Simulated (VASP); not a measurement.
# ReP (P6_3/mmc) in VASP: further runs, part 3 of 3

VASP 6.6.1. The steps go on from the part before.

## Step 6: Single point, PBE

This run uses another cell than the first one, of 15.46 Å³/atom.

INCAR

```
SYSTEM = ReP
  PREC = Accurate
  ENCUT = 520
  EDIFF = 1E-7
  ISMEAR = 0
  SIGMA = 0.05
  LREAL = .FALSE.
  LASPH = .TRUE.
  NELM = 100
  ALGO = Normal
  ISIF = 2
  LWAVE = .FALSE.
  LCHARG = .FALSE.
  GGA = PE
  NBANDS = 20
```

KPOINTS

```
regular mesh
0
G
  10 10 8
  0 0 0
```

POSCAR

```
ReP
1.0
    3.7486665524      0.0000000000      0.0000000000
   -1.8743332762      3.2464404647      0.0000000000
    0.0000000000      0.0000000000      5.0801924991
Re P
2 2
Direct
    0.0000000000      0.0000000000      0.0000000000
    0.0000000000      0.0000000000      0.5000000000
    0.3333333333      0.6666666667      0.2500000000
    0.6666666667      0.3333333333      0.7500000000
```

Potentials or basis: VASP PAW PBE potentials, release 64 (Re, P).

Started as:

```console
cat potpaw_PBE.64/Re/POTCAR potpaw_PBE.64/P/POTCAR > POTCAR
mpirun -np 1 vasp_std > vasp.out
```

OUTCAR:

```text
SYSTEM = ReP
   PREC = Accurate
   ENCUT = 520
   EDIFF = 1E-7
   ISMEAR = 0
   LREAL = .FALSE.
   LASPH = .TRUE.
   NELM = 100
   ISIF = 2
   GGA = PE

 ion  position               nearest neighbor table
   1  0.000  0.000  0.000-   3 2.51   4 2.51   4 2.51   3 2.51   4 2.51   3 2.51   2 2.54   2 2.54

   2  0.000  0.000  0.500-   3 2.51   4 2.51   4 2.51   3 2.51   4 2.51   3 2.51   1 2.54   1 2.54

   3  0.333  0.667  0.250-   1 2.51   2 2.51   1 2.51   2 2.51   1 2.51   2 2.51
   4  0.667  0.333  0.750-   1 2.51   2 2.51   1 2.51   2 2.51   1 2.51   2 2.51

  LATTYP: Found a hexagonal cell.
 ALAT       =     3.7486665524
 C/A-ratio  =     1.3551998899

  Lattice vectors:

 A1 = (   3.7486665524,   0.0000000000,   0.0000000000)
 A2 = (  -1.8743332762,   3.2464404647,   0.0000000000)
 A3 = (   0.0000000000,   0.0000000000,   5.0801924991)

Analysis of symmetry for initial positions (statically):
=====================================================================
 Subroutine PRICEL returns:
 Original cell was already a primitive cell.

 Routine SETGRP: Setting up the symmetry group for a
 hexagonal supercell.

 Subroutine GETGRP returns: Found 24 space group operations
 (whereof 12 operations were pure point group operations)
 out of a pool of 24 trial point group operations.

The static configuration has the point symmetry D_3d.
 The point group associated with its full space group is D_6h.

Analysis of symmetry for dynamics (positions and initial velocities):
=====================================================================
 Subroutine PRICEL returns:
 Original cell was already a primitive cell.

 Routine SETGRP: Setting up the symmetry group for a
 hexagonal supercell.

 Subroutine GETGRP returns: Found 24 space group operations
 (whereof 12 operations were pure point group operations)
 out of a pool of 24 trial point group operations.

The dynamic configuration has the point symmetry D_3d.
 The point group associated with its full space group is D_6h.

 Subroutine INISYM returns: Found 24 space group operations
 (whereof 12 operations are pure point group operations),
 and found     1 'primitive' translations

----------------------------------------------------------------------------------------

                                     Primitive cell

  volume of cell :      61.8250

  direct lattice vectors                    reciprocal lattice vectors
     3.748666552  0.000000000  0.000000000     0.266761523  0.154014837  0.000000000
    -1.874333276  3.246440465  0.000000000     0.000000000  0.308029675  0.000000000
     0.000000000  0.000000000  5.080192499     0.000000000  0.000000000  0.196842935

  length of vectors
     3.748666552  3.748666552  5.080192499     0.308029675  0.308029675  0.196842935

  position of ions in fractional coordinates (direct lattice)
     0.000000000  0.000000000  0.000000000
     0.000000000  0.000000000  0.500000000
     0.333333333  0.666666667  0.250000000
     0.666666667  0.333333333  0.750000000

  ion indices of the primitive-cell ions
   primitive index   ion index
                 1           1
                 2           2
                 3           3
                 4           4

----------------------------------------------------------------------------------------

 KPOINTS: regular mesh

Automatic generation of k-mesh.
 Grid dimensions read from file:
 generate k-points for:   10   10    8

 Generating k-lattice:

  Cartesian coordinates                     Fractional coordinates (reciprocal lattice)
     0.026676152  0.015401484  0.000000000     0.100000000  0.000000000  0.000000000
     0.000000000  0.030802967  0.000000000     0.000000000  0.100000000  0.000000000
     0.000000000  0.000000000  0.024605367     0.000000000  0.000000000  0.125000000

  Length of vectors
     0.030802967  0.030802967  0.024605367

  Shift w.r.t. Gamma in fractional coordinates (k-lattice)
     0.000000000  0.000000000  0.000000000

 Subroutine IBZKPT returns following result:
 ===========================================

 Found     70 irreducible k-points:

 Following reciprocal coordinates:
            Coordinates               Weight
  0.000000  0.000000  0.000000      1.000000
  0.100000 -0.000000  0.000000      6.000000
  0.200000 -0.000000  0.000000      6.000000
  0.300000  0.000000  0.000000      6.000000
  0.400000 -0.000000  0.000000      6.000000
  0.500000 -0.000000  0.000000      3.000000
[... 16 lines left out ...]
  0.300000  0.100000  0.125000     24.000000
  0.400000  0.100000  0.125000     24.000000
 [... further k-points ...]
   k-points           NKPTS =     70   k-points in BZ     NKDIM =     70   number of bands    NBANDS=     20
   number of dos      NEDOS =    301   number of ions     NIONS =      4
   total plane-waves  NPLWV =  31360
   dimension x,y,z NGX =    28 NGY =   28 NGZ =   40
   dimension x,y,z NGXF=    56 NGYF=   56 NGZF=   80
   ions per type =               2   2
   NGX,Y,Z   is equivalent  to a cutoff of  12.42, 12.42, 13.09 a.u.
   NGXF,Y,Z  is equivalent  to a cutoff of  24.83, 24.83, 26.18 a.u.
 SYSTEM =  ReP
   PREC   = accura    normal or accurate (medium, high low for compatibility)
   ISTART =      0    job   : 0-new  1-cont  2-samecut
   ICHARG =      2    charge: 1-file 2-atom 10-const
   ISPIN  =      1    spin polarized calculation?
   LNONCOLLINEAR =      F non collinear calculations
   LSORBIT =      F    spin-orbit coupling
   LASPH  =      T    aspherical Exc in radial PAW
   ENCUT  =  520.0 eV  38.22 Ry    6.18 a.u.   6.97  6.97  9.45*2*pi/ulx,y,z
   NELM   =    100;   NELMIN=  2; NELMDL= -5     # of ELM steps
   EDIFF  = 0.1E-06   stopping-criterion for ELM
   LREAL  =      F    real-space projection
   EDIFFG = 0.1E-05   stopping-criterion for IOM
   NSW    =      0    number of steps for IOM
   IBRION =     -1    ionic relax: 0-MD 1-quasi-New 2-CG
   NFREE  =      0    steps in history (QN), initial steepest desc. (CG)
   ISIF   =      2    stress and relaxation
   ISYM   =      2    0-nonsym 1-usesym 2-fastsym
   POTIM  = 0.5000    time-step for ionic-motion
   TEBEG  =    0.0;   TEEND  =   0.0 temperature during run
   PSTRESS=    0.0 pullay stress
   NELECT =      24.0000    total number of electrons
   NUPDOWN=      -1.0000    fix difference up-down
   EMIN   =  10.00;   EMAX   =-10.00  energy-range for DOS
   EFERMI =   0.00;   METHOD = LEGACY
   ISMEAR =     0;   SIGMA  =   0.05  broadening in eV -4-tet -1-fermi 0-gaus
   EFERMI_NEDOS =   21; number of points for ismear=-14 and -15
   IALGO  =     38    algorithm
   IMIX   =      4    mixing-type and parameters
     AMIX     =   0.40;   BMIX     =  1.00
     AMIX_MAG =   1.60;   BMIX_MAG =  1.00
  volume/ion in A,a.u.               =      15.46       104.30
  Fermi-wavevector in a.u.,A,eV,Ry     =   1.194237  2.256780 19.404649  1.426201
  Thomas-Fermi vector in A             =   2.330232
   LORBIT       =      0    0 simple, 1 ext, 2 COOP (PROOUT), +10 PAW based schemes
   GGA     = PE    functional components
   LHFCALC =     F    Hartree Fock is set to
   AEXX    =    0.0000 exact exchange contribution
   IVDW    =     0    specifies the selected vdW correction
   LEPSILON=     F    determine dielectric tensor
   LRPA    =     F    only Hartree local field effects (RPA)
 non-spin polarized calculation
 Gauss-broadening in eV      SIGMA  =   0.05
  energy-cutoff  :      520.00
  volume of cell :       61.83
 maximum number of plane-waves:      1684
 NGX is ok and might be reduce to    28

 number of electron      23.9999999 magnetization

 Free energy of the ion-electron system (eV)
  ---------------------------------------------------
  ext. energy  EPLUGINS =         0.00000000
  ---------------------------------------------------
  free energy    TOTEN  =       -35.28097501 eV

  energy without entropy =      -35.27660047  energy(sigma->0) =      -35.27878774

 E-fermi :   8.1814     XC(G=0): -12.1129

 val. band max:        8.1810076695   @ k =   0.3000   0.2000   0.3750
 cond. band min:       8.1920155957   @ k =   0.3000   0.3000   0.2500
 fundamental gap:      0.0110079262
 Fermi energy:         8.1814382944

 k-point     1 :       0.0000    0.0000    0.0000
  band No.  band energies     occupation
      1      -5.7566      2.00000
      2      -1.7152      2.00000
      3       0.8694      2.00000
      4       2.0621      2.00000
      5       2.0621      2.00000
      6       2.8568      2.00000
[... 12 lines left out ...]
     19      14.2989      0.00000
[... 513 lines left out ...]
      4       2.1466      2.00000
      5       2.8721      2.00000
      6       3.0770      2.00000
[... 12 lines left out ...]
     19      14.8155      0.00000
     20      15.8872      0.00000

 [... further k-points ...]
[... 5 lines left out ...]
  --------------------------------------------------------------------------------------
  -------------------------------------------------------------------------------------
  Total        0.2170518      0.2170518      0.0067409      0.0000000     -0.0000000      0.0000000
  in kB        5.6248318      5.6248318      0.1746884      0.0000000     -0.0000000      0.0000000
  external PRESSURE =       3.8081174 kB  Pullay stress =       0.0000000 kB

 VOLUME and BASIS-vectors are now :
 -----------------------------------------------------------------------------
  energy-cutoff  :      520.00
  volume of cell :       61.83
      direct lattice vectors                 reciprocal lattice vectors
     3.748666552  0.000000000  0.000000000     0.266761523  0.154014837  0.000000000
    -1.874333276  3.246440465  0.000000000     0.000000000  0.308029675  0.000000000
     0.000000000  0.000000000  5.080192499     0.000000000  0.000000000  0.196842935

 POSITION                                       TOTAL-FORCE (eV/Angst)
 -----------------------------------------------------------------------------------
      0.00000      0.00000      0.00000         0.000000     -0.000000     -0.000000
      0.00000      0.00000      2.54010         0.000000     -0.000000     -0.000000
     -0.00000      2.16429      1.27005        -0.000000      0.000000     -0.000000
      1.87433      1.08215      3.81014         0.000000     -0.000000      0.000000
 -----------------------------------------------------------------------------------
    total drift:                               -0.000000     -0.000000     -0.000000

  FREE ENERGIE OF THE ION-ELECTRON SYSTEM (eV)
  ---------------------------------------------------
  free  energy   TOTEN  =       -35.2809750096 eV

  energy  without entropy=      -35.2766004675  energy(sigma->0) =      -35.27878774
```

OSZICAR:

```text
N       E                     dE             d eps       ncg     rms          rms(c)
DAV:   1     0.776365318523E+02    0.77637E+02   -0.11305E+04  5552   0.130E+03
DAV:   2    -0.314631241681E+02   -0.10910E+03   -0.10322E+03  5188   0.329E+02
DAV:   3    -0.366499409073E+02   -0.51868E+01   -0.50341E+01  5184   0.739E+01
DAV:   4    -0.367514875217E+02   -0.10155E+00   -0.10098E+00  5056   0.941E+00
DAV:   5    -0.367538642172E+02   -0.23767E-02   -0.23741E-02  4896   0.254E+00    0.439E+01
DAV:   6    -0.354639549677E+02    0.12899E+01   -0.44453E+00  5456   0.439E+01    0.149E+01
DAV:   7    -0.353156707349E+02    0.14828E+00   -0.38646E-01  5104   0.793E+00    0.828E+00
DAV:   8    -0.352813464908E+02    0.34324E-01   -0.66422E-02  5144   0.456E+00    0.561E-01
DAV:   9    -0.352809340210E+02    0.41247E-03   -0.44385E-03  5080   0.697E-01    0.333E-01
DAV:  10    -0.352809989452E+02   -0.64924E-04   -0.78989E-04  4856   0.332E-01    0.366E-02
DAV:  11    -0.352809724516E+02    0.26494E-04   -0.44840E-05  5264   0.130E-01    0.157E-02
DAV:  12    -0.352809748836E+02   -0.24320E-05   -0.50630E-06  4588   0.248E-02    0.703E-03
DAV:  13    -0.352809750426E+02   -0.15900E-06   -0.79882E-07  4032   0.108E-02    0.130E-03
DAV:  14    -0.352809750096E+02    0.33013E-07   -0.12035E-07  2588   0.408E-03
   1 F= -.35280975E+02 E0= -.35278788E+02  d E =-.437454E-02
```

stdout:

```text
POSCAR found type information on POSCAR ReP
 POSCAR found :  2 types and       4 ions
 scaLAPACK will be used
 LDA part: xc-table for (Slater+PW92), standard interpolation
 POSCAR, INCAR and KPOINTS ok, starting setup
 FFT: planning ... GRIDC
 FFT: planning ... GRID_SOFT
 FFT: planning ... GRID
 WAVECAR not read
 entering main loop
```

Wall time 1.7 min (1 thread of AMD EPYC 9755, shared host); peak memory 0.19 GiB.

Results:

| Quantity | Value |
| --- | --- |
| Free energy | -35.2810 eV |
| Pressure | 0.4 GPa |
| Band gap on the k mesh | zero (bands 12 and 13 overlap by 1.05 eV) |

Caveat: spin-orbit coupling is left out, which moves the levels of the heavy elements.

## Step 7: The runs side by side

```csv
level,cell,gap on the mesh (eV),pressure (GPa)
PBE,"a = 3.643, b = 3.643, c = 5.083 Å, angles 90.0, 90.0, 120.0°, 4 atoms",none,13.8
PBE,"a = 3.677, b = 3.677, c = 5.069 Å, angles 90.0, 90.0, 120.0°, 4 atoms",none,10.0
PBE,"a = 3.713, b = 3.713, c = 5.075 Å, angles 90.0, 90.0, 120.0°, 4 atoms",none,4.9
PBE+D3(BJ),"a = 3.749, b = 3.749, c = 5.080 Å, angles 90.0, 90.0, 120.0°, 4 atoms",none,-5.3
PBE,"a = 3.749, b = 3.749, c = 5.080 Å, angles 90.0, 90.0, 120.0°, 4 atoms",none,0.4
```

Alike in all rows: task single point; potentials or basis VASP PAW PBE potentials, release 64 (Re, P); no spin polarisation; k mesh 10 × 10 × 8; cutoff (eV) 520; smearing gaussian 0.05 eV.

Caveats: spin-orbit coupling is left out, which moves the levels of the heavy elements; the cell stands under pressure (at least some runs); three body term missing (at least some runs); the cell stands under tension (at least some runs).

Absolute energies hang on the potentials; compare differences alone.

The gap in the log of VASP goes by the Fermi energy; the results here count the filled bands.